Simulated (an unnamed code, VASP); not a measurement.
## FeSi: VASP beside the unnamed code

```
CELL_PARAMETERS angstrom
4.40351 0.00000 0.00000
0.00000 4.40351 0.00000
0.00000 0.00000 4.40351
ATOMIC_POSITIONS crystal
Fe 0.13686 0.13686 0.13686
Fe 0.36314 0.86314 0.63686
Fe 0.63686 0.36314 0.86314
Fe 0.86314 0.63686 0.36314
Si 0.84099 0.84099 0.84099
Si 0.65901 0.15901 0.34099
Si 0.34099 0.65901 0.15901
Si 0.15901 0.34099 0.65901
```

Alike in both runs: functional PBEsol; k mesh 8 × 8 × 8; occupations gaussian, width 0.01 eV; no spin polarisation.

The unnamed code relaxed the structure, and its values are those at the end. VASP's run is a single point on that final structure, the one shown.

```csv
,VASP,unnamed code
version,VASP 6.6.1,unnamed code
potentials or method,"VASP PAW PBE potentials, release 64 (Fe, Si)","scalar-relativistic, plane waves, PAW"
plane-wave cutoff (eV),520,420
valence electrons in the cell,48,80
```

|  | VASP | unnamed code | unnamed code less VASP |
| --- | --- | --- | --- |
| gap on the k mesh at the Fermi level (eV) | 0.14 | 0.15 | +0.007 |
| least direct gap on the mesh (eV) | 0.16 | 0.17 | +0.004 |
| pressure (GPa) | 0.6 | 0.0 | -0.66 |
| rms of the force components (eV/Å) | 0.019 | 0.000 | -0.0191 |

VASP's potentials were made for PBE, not for PBEsol. With one functional, cell and mesh, what is left measures potentials, basis and numerics. VASP's potentials hold 48 valence electrons a cell and the unnamed code's 80, so a difference there can come from the potentials and not from the codes.

Run times:

- unnamed code: 62 s of wall time on 2 threads of an Arm Neoverse V1, started by `dft run input.yaml --threads 2 --pin off --max-ram 5120MiB --backend cpu --events-out ev --progress --plain --runs-dir out`.

Each time is that of a single run on a host shared with other jobs, which can slow it. The unnamed code's time covers its whole relaxation, of 6 steps. The unnamed code was a development build. These times show the scale of the cost.
